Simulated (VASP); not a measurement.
Set up this calculation in VASP 6.6.1, as the native input.

```yaml
Task: single point
Functional: PBE
Dispersion: D4
Potentials_or_basis: VASP PAW PBE potentials, release 64 (Sb)
Cutoff: 400 eV
k_mesh: 12 × 12 × 1
Occupations: gaussian, width 0.04 eV
Spin: no spin polarisation
Dipole_correction: yes
Further_INCAR_settings: ALGO = Normal; EDIFF = 1e-06; NBANDS = 12; NELMDL = -8
```

The structure of Sb lies in POSCAR:

```
Sb
1.0
    4.0139394087      0.0000000000      0.0000000000
   -2.0069697043      3.4761734972      0.0000000000
    0.0000000000      0.0000000000     22.6300000000
Sb
2
Direct
    0.3333333333      0.6666666667      0.5815706505
    0.6666666667      0.3333333333      0.6556945461
```

These files were run (other wordings do the same):

INCAR

```
SYSTEM = Sb
PREC = Accurate
ENCUT = 400
EDIFF = 1E-6
ISMEAR = 0
SIGMA = 0.04
LREAL = .False.
LASPH = .True.
NELM = 120
ALGO = Normal
ISIF = 2
LWAVE = .False.
LCHARG = .False.
LDIPOL = .True.
IDIPOL = 3
DIPOL = 0.5 0.5 0.619
GGA = PE
IVDW = 13
NBANDS = 12
GGA_COMPAT = .False.
NELMDL = -8
```

KPOINTS

```
regular mesh
0
Gamma
  12 12 1
  0 0 0
```

Potentials or basis: VASP PAW PBE potentials, release 64 (Sb).

Launch:

```sh
$ cat potpaw_PBE.64/Sb/POTCAR > POTCAR
$ mpirun -np 1 vasp_std > vasp.out
```

Results of the run:

* Largest force: 0.004 eV/Å
* Band gap on the k mesh: 1.00 eV (least direct gap 1.70 eV)
* Dispersion energy per atom: -0.283 eV

Caveat: spin-orbit coupling is left out, which moves the levels of the heavy elements.

Run time: 49 s on 1 thread of Intel Xeon 8481C (shared host), peak memory 0.31 GiB.
